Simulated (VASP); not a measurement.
# BiTe (I4/mmm) in VASP: single point with PBE

Aim: the single point of BiTe with PBE.

Program: VASP 6.6.1. These are calculated values, not measurements. Logs are shortened: lines on timing, memory, paths and dates and some standing lists are left out, and cuts for length are marked.

## Step 1: The cell of the first run

Symmetry: I4/mmm, No. 139, tetragonal system. Conventional cell: a = 4.501 Å, b = 4.501 Å, c = 6.684 Å, α = 90.00°, β = 90.00°, γ = 90.00°. Bi (site symmetry 4/mmm) has 6 Te at 3.18 to 3.34 Å within 4.2 Å. Within 4.2 Å of Te (site symmetry 4/mmm) lie 6 Bi at 3.18 to 3.34 Å.

## Step 2: Single point, PBE

Input file INCAR:

```
PREC = Accurate
ENCUT = 520
EDIFF = 1E-6
ISMEAR = 0
SIGMA = 0.15
LREAL = False
LASPH = True
NELM = 60
ALGO = Normal
ISIF = 2
LWAVE = False
LCHARG = False
GGA = PE
NBANDS = 18
```

Input file KPOINTS:

```
regular mesh
0
Gamma
  14 14 14
```

Input file POSCAR:

```
BiTe
1.0
    0.0000000000      3.1828134549      3.3419541277
    3.1828134549      0.0000000000      3.3419541277
    3.1828134549      3.1828134549      0.0000000000
Bi Te
1 1
Direct
    0.0000000000      0.0000000000      0.0000000000
    0.5000000000      0.5000000000      0.5000000000
```

Potentials or basis: VASP PAW PBE potentials, release 64 (Bi_d, Te).

The run is started by

```bash
> cat potpaw_PBE.64/Bi_d/POTCAR potpaw_PBE.64/Te/POTCAR > POTCAR
> mpirun -np 1 vasp_std > vasp.out
```

OUTCAR:

```text
PREC = Accurate
   ENCUT = 520
   EDIFF = 1E-6
   ISMEAR = 0
   LREAL = False
   LASPH = True
   NELM = 60
   ISIF = 2
   GGA = PE

 ion  position               nearest neighbor table
   1  0.000  0.000  0.000-   2 3.18   2 3.18   2 3.18   2 3.18   2 3.34   2 3.34
   2  0.500  0.500  0.500-   1 3.18   1 3.18   1 3.18   1 3.18   1 3.34   1 3.34

  LATTYP: Found a body centered tetragonal cell.
 ALAT       =     4.5011779544
 C/A-ratio  =     1.4849242405

  Lattice vectors:

 A1 = (  -3.1828134549,   0.0000000000,   3.3419541277)
 A2 = (   3.1828134549,   0.0000000000,   3.3419541277)
 A3 = (   0.0000000000,   3.1828134549,  -3.3419541277)

Analysis of symmetry for initial positions (statically):
=====================================================================
 Subroutine PRICEL returns:
 Original cell was already a primitive cell.

 Routine SETGRP: Setting up the symmetry group for a
 body centered tetragonal supercell.

 Subroutine GETGRP returns: Found 16 space group operations
 (whereof 16 operations were pure point group operations)
 out of a pool of 16 trial point group operations.

The static configuration has the point symmetry D_4h.

Analysis of symmetry for dynamics (positions and initial velocities):
=====================================================================
 Subroutine PRICEL returns:
 Original cell was already a primitive cell.

 Routine SETGRP: Setting up the symmetry group for a
 body centered tetragonal supercell.

 Subroutine GETGRP returns: Found 16 space group operations
 (whereof 16 operations were pure point group operations)
 out of a pool of 16 trial point group operations.

The dynamic configuration has the point symmetry D_4h.

 Subroutine INISYM returns: Found 16 space group operations
 (whereof 16 operations are pure point group operations),
 and found     1 'primitive' translations

----------------------------------------------------------------------------------------

                                     Primitive cell

  volume of cell :      67.7100

  direct lattice vectors                    reciprocal lattice vectors
     0.000000000  3.182813455  3.341954128    -0.157093718  0.157093718  0.149613065
     3.182813455  0.000000000  3.341954128     0.157093718 -0.157093718  0.149613065
[... 79 lines left out ...]
   ISPIN  =      1    spin polarized calculation?
   LNONCOLLINEAR =      F non collinear calculations
   LSORBIT =      F    spin-orbit coupling
   LASPH  =      T    aspherical Exc in radial PAW
   ENCUT  =  520.0 eV  38.22 Ry    6.18 a.u.   8.58  8.58  8.37*2*pi/ulx,y,z
   NELM   =     60;   NELMIN=  2; NELMDL= -5     # of ELM steps
   EDIFF  = 0.1E-05   stopping-criterion for ELM
   LREAL  =      F    real-space projection
   EDIFFG = 0.1E-04   stopping-criterion for IOM
   NSW    =      0    number of steps for IOM
   IBRION =     -1    ionic relax: 0-MD 1-quasi-New 2-CG
   NFREE  =      0    steps in history (QN), initial steepest desc. (CG)
   ISIF   =      2    stress and relaxation
   ISYM   =      2    0-nonsym 1-usesym 2-fastsym
   POTIM  = 0.5000    time-step for ionic-motion
   TEBEG  =    0.0;   TEEND  =   0.0 temperature during run
   PSTRESS=    0.0 pullay stress
   NELECT =      21.0000    total number of electrons
   NUPDOWN=      -1.0000    fix difference up-down
   EMIN   =  10.00;   EMAX   =-10.00  energy-range for DOS
   EFERMI =   0.00;   METHOD = LEGACY
   ISMEAR =     0;   SIGMA  =   0.15  broadening in eV -4-tet -1-fermi 0-gaus
   EFERMI_NEDOS =   21; number of points for ismear=-14 and -15
   IALGO  =     38    algorithm
   IMIX   =      4    mixing-type and parameters
     AMIX     =   0.40;   BMIX     =  1.00
     AMIX_MAG =   1.60;   BMIX_MAG =  1.00
  volume/ion in A,a.u.               =      33.86       228.46
  Fermi-wavevector in a.u.,A,eV,Ry     =   1.108146  2.094092 16.707785  1.227988
  Thomas-Fermi vector in A             =   2.244669
   LORBIT       =      0    0 simple, 1 ext, 2 COOP (PROOUT), +10 PAW based schemes
   GGA     = PE    functional components
   LHFCALC =     F    Hartree Fock is set to
   AEXX    =    0.0000 exact exchange contribution
   IVDW    =     0    specifies the selected vdW correction
   LEPSILON=     F    determine dielectric tensor
   LRPA    =     F    only Hartree local field effects (RPA)
 non-spin polarized calculation
 Gauss-broadening in eV      SIGMA  =   0.15
  energy-cutoff  :      520.00
  volume of cell :       67.71
 maximum number of plane-waves:      1857
   NGX = 17   NGY = 17   NGZ = 17

 number of electron      20.9999998 magnetization

 Free energy of the ion-electron system (eV)
  ---------------------------------------------------
  ext. energy  EPLUGINS =         0.00000000
  ---------------------------------------------------
  free energy    TOTEN  =        -7.15273991 eV

  energy without entropy =       -7.13691471  energy(sigma->0) =       -7.14482731

 E-fermi :   6.6481     XC(G=0):  -9.4316

 val. band max:        6.6404169469   @ k =   0.3571  -0.0000   0.0000
 cond. band min:       6.6669479761   @ k =  -0.1429   0.0714   0.2143
 fundamental gap:      0.0265310292
 Fermi energy:         6.6481133312

 k-point     1 :       0.0000    0.0000    0.0000
  band No.  band energies     occupation
      1     -16.5212      2.00000
      2     -16.5174      2.00000
      3     -16.4955      2.00000
      4     -16.4955      2.00000
      5     -16.4925      2.00000
      6      -6.8942      2.00000
[... 481 lines left out ...]
      5     -16.4918      2.00000
      6      -6.3150      2.00000
[... 10 lines left out ...]
     17      14.9062      0.00000
     18      15.0121      0.00000

 [... further k-points ...]

------------------------ aborting loop because EDIFF is reached ----------------------------------------

  FORCE on cell =-STRESS in cart. coord.  units (eV):
  Direction    XX          YY          ZZ          XY          YZ          ZX
  --------------------------------------------------------------------------------------
  -------------------------------------------------------------------------------------
  Total        0.9368439      0.9368439     -0.7312284      0.0000000      0.0000000      0.0000000
  in kB       22.1679214     22.1679214    -17.3025776      0.0000000      0.0000000      0.0000000
  external PRESSURE =       9.0110884 kB  Pullay stress =       0.0000000 kB

 VOLUME and BASIS-vectors are now :
 -----------------------------------------------------------------------------
  energy-cutoff  :      520.00
  volume of cell :       67.71
      direct lattice vectors                 reciprocal lattice vectors
     0.000000000  3.182813455  3.341954128    -0.157093718  0.157093718  0.149613065
     3.182813455  0.000000000  3.341954128     0.157093718 -0.157093718  0.149613065
     3.182813455  3.182813455  0.000000000     0.157093718  0.157093718 -0.149613065

 POSITION                                       TOTAL-FORCE (eV/Angst)
 -----------------------------------------------------------------------------------
      0.00000      0.00000      0.00000        -0.000000     -0.000000     -0.000000
      3.18281      3.18281      3.34195         0.000000      0.000000      0.000000
 -----------------------------------------------------------------------------------
    total drift:                               -0.000000      0.000000      0.000000

  FREE ENERGIE OF THE ION-ELECTRON SYSTEM (eV)
  ---------------------------------------------------
  free  energy   TOTEN  =        -7.1527399141 eV

  energy  without entropy=       -7.1369147061  energy(sigma->0) =       -7.14482731
```

stdout:

```text
POSCAR found type information on POSCAR BiTe
 POSCAR found :  2 types and       2 ions
 scaLAPACK will be used
 LDA part: xc-table for (Slater+PW92), standard interpolation
 POSCAR, INCAR and KPOINTS ok, starting setup
 FFT: planning ... GRIDC
 FFT: planning ... GRID_SOFT
 FFT: planning ... GRID
 WAVECAR not read
 entering main loop
```

Wall time 2.7 min (1 thread of AMD EPYC 9R45 (Zen 5), shared host); peak memory 0.4 GiB.

Results:

| Property | Result |
| --- | --- |
| Free energy | -7.1527 eV |
| Pressure | 0.9 GPa |
| Band gap on the k mesh | zero (an odd number of electrons rules out a gap without spin polarisation) |

Levels at points of the mesh, in eV from the Fermi level:
```tsv
k point	band 6	band 7	band 8	band 9	band 10	band 11	band 12	band 13	band 14	band 15
(0.00, 0.00, 0.00)	-13.54	-8.11	-2.76	-2.76	-2.13	1.45	2.53	2.53	4.43	4.81
(0.50, 0.00, 0.00)	-11.59	-11.26	-2.00	-1.88	-1.54	-0.89	-0.58	-0.57	7.32	7.75
(0.50, 0.50, 0.00)	-12.10	-9.61	-5.54	-3.98	-3.98	2.31	3.72	3.72	4.50	8.68
(0.50, 0.00, 0.50)	-11.61	-10.12	-5.73	-4.35	-3.73	2.23	2.98	4.12	5.22	8.36
```

Caveat: spin-orbit coupling is left out, which moves the levels of the heavy elements; an odd number of electrons without spin polarisation forces a metal; a magnetic or distorted state may lie lower.

The gap in the log of VASP goes by the Fermi energy; the results here count the filled bands.